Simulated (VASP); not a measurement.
Wanted: the native input for a VASP 6.6.1 run.

```yaml
Task: single point
Functional: PBE
Potentials_or_basis: VASP PAW PBE potentials, release 64 (Co)
Cutoff: 600 eV
k_mesh: 15 × 15 × 8
Occupations: fermi-dirac, width 0.6 eV
Spin: no spin polarisation
Dipole_correction: no
Further_INCAR_settings: ALGO = Normal; EDIFF = 1e-06; NBANDS = 16
```

The structure of Co lies in POSCAR:

```
Co
1.0
    2.4583936733      0.0000000000      0.0000000000
   -1.2291968366      2.1290313736      0.0000000000
    0.0000000000      0.0000000000      3.9606917934
Co
2
Direct
    0.3333333333      0.6666666667      0.2500000000
    0.6666666667      0.3333333333      0.7500000000
```

These files were run (other wordings do the same):

INCAR

```
ALGO = Normal ; EDIFF = 1E-6
ENCUT = 600 ; GGA = PE
GGA_COMPAT = False ; ISIF = 2
ISMEAR = -1 ; LASPH = True
LCHARG = False ; LREAL = False
LWAVE = False ; NBANDS = 16
NELM = 120 ; PREC = Accurate
SIGMA = 0.6
```

KPOINTS

```
k-points
0
Gamma
  15 15 8
```

Potentials or basis: VASP PAW PBE potentials, release 64 (Co).

Run with:

```sh
$ cat potpaw_PBE.64/Co/POTCAR > POTCAR
$ mpirun -np 1 vasp_std > vasp.out
```

Results of the run:

```json
{"Pressure": "15.1 GPa", "Band gap on the k mesh": "zero (band 9 reaches 11.34 eV, above the bottom of band 10 at 9.77 eV)"}
```

Caveat: the run has no spin polarisation.

Wall time 32 s on 1 thread of AMD EPYC 9R45 (Zen 5), with other jobs on the host, peak memory 0.14 GiB.
